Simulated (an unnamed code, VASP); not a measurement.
**ZnO: VASP beside the unnamed code**

```xyz
4
Lattice="3.2494 0.0000 0.0000 -1.6247 2.8141 0.0000 0.0000 0.0000 5.2038" Properties=species:S:1:pos:R:3 pbc="T T T"
Zn    0.0000    1.8760    0.0000
Zn    1.6247    0.9380    2.6019
O     0.0000    1.8760    1.9931
O     1.6247    0.9380    4.5950
```

Alike in both runs: task single point; functional PBE; dispersion D3(BJ); k mesh 6 × 6 × 4; occupations gaussian, width 0.1 eV; no spin polarisation.

|  | VASP | unnamed code |
| --- | --- | --- |
| version | VASP 6.6.1 | unnamed code |
| potentials or method | VASP PAW PBE potentials, release 64 (Zn, O) | scalar-relativistic, plane waves, PAW |
| plane-wave cutoff (eV) | 600 | 420 |
| valence electrons in the cell | 36 | 36 |

VASP gave:

```
gap on the k mesh at the Fermi level (eV)                     : 0.79
least direct gap on the mesh (eV)                             : 0.79
pressure (GPa)                                                : 2.8
traceless stress, the component that is largest in VASP (GPa) : -0.10
rms of the force components (eV/Å)                            : 0.037
```

Task: Estimate the unnamed code's values.

Result: gap on the k mesh at the Fermi level (eV): 0.80; least direct gap on the mesh (eV): 0.80; pressure (GPa): 1.9; traceless stress, the component that is largest in VASP (GPa): -0.07; rms of the force components (eV/Å): 0.036.

Atom by atom the forces differ by 0.001 eV/Å (rms over components).

Cost of the runs:

- unnamed code: 3.8 s of wall time on 2 threads of an Intel Xeon at 2.6 GHz (Ice Lake), started by `dft run input.yaml --threads 2 --pin off --max-ram 6144MiB --backend cpu --events-out ev --progress --plain --runs-dir out`.

Each time is that of a single run on a host shared with other jobs, which can slow it. A run may also have computed things that aren't shown. The unnamed code was a development build.
